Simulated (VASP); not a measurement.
Set up this calculation in VASP 6.6.1, as the native input.

```yaml
Task: relaxation of cell and atoms
Functional: PBE
Potentials_or_basis: VASP PAW PBE potentials, release 64 (Mg, Sn_d, O)
Cutoff: 600 eV
k_mesh: 2 × 2 × 3
Occupations: gaussian, width 0.15 eV
Spin: no spin polarisation
Dipole_correction: no
Further_INCAR_settings: ALGO = Normal; EDIFF = 1e-07; IBRION = 2; EDIFFG = -0.08; NSW = 36; ISIF = 3
```

The structure of Mg3SnO4 lies in POSCAR:

```
Mg3SnO4
1.0
    5.3212071400      0.0000000000      0.0000000000
    0.0000000000      5.3212071400      0.0000000000
    0.0000000000      0.0000000000      4.4911198500
Mg Sn O
3 1 4
Direct
    0.0000000000      0.5000000000      0.5000000000
    0.5000000000      0.0000000000      0.5000000000
    0.0000000000      0.0000000000      0.5000000000
    0.0000000000      0.0000000000      0.0000000000
    0.7707529600      0.7707529600      0.5000000000
    0.2292470400      0.2292470400      0.5000000000
    0.2292470400      0.7707529600      0.5000000000
    0.7707529600      0.2292470400      0.5000000000
```

The cell was generated, and may not be a known phase.

These files were run (other wordings do the same):

INCAR

```
PREC = Accurate
ENCUT = 600
EDIFF = 1E-7
ISMEAR = 0
SIGMA = 0.15
LREAL = False
LASPH = True
NELM = 120
ALGO = Normal
ISIF = 3
LWAVE = False
LCHARG = False
GGA = PE
IBRION = 2
NSW = 36
EDIFFG = -0.08
GGA_COMPAT = False
NELMIN = 4
```

KPOINTS

```
regular mesh
0
Gamma
  2 2 3
```

Potentials or basis: VASP PAW PBE potentials, release 64 (Mg, Sn_d, O).

Command:

```bash
$ cat potpaw_PBE.64/Mg/POTCAR potpaw_PBE.64/Sn_d/POTCAR potpaw_PBE.64/O/POTCAR > POTCAR
$ mpirun -np 1 vasp_std > vasp.out
```

Results of the run:

| Item | Value |
| --- | --- |
| Relaxed volume | 21.53 Å³/atom |
| Relaxed cell | a = 5.741 Å, b = 5.741 Å, c = 5.227 Å, α = 90.00°, β = 90.00°, γ = 90.00° |
| Space group after relaxing (to 0.1 Å) | P4/mmm (No. 123) |
| Energy gained by relaxing | 437.0 meV/atom |
| Ionic steps | 11 |
| Pressure after relaxing | 0.0 GPa |
| Largest force after relaxing | 0.063 eV/Å |
| Band gap on the k mesh | 0.03 eV (least direct gap 0.29 eV) |

Caveat: the k points lie up to 0.55 Å⁻¹ apart in the final cell; the volume moved by over 15 % at a fixed basis, so the end points are rough; the smearing spreads over this small gap; semilocal functionals underestimate gaps, and a narrow one can read as zero; spin-orbit coupling is left out, which moves the levels of the heavy elements; the relaxation stopped at a loose force limit of 0.08 eV/Å, so its end isn't a converged minimum.

Wall time 8.7 min on 1 thread of Intel Xeon 8481C (shared host), peak memory 0.29 GiB.
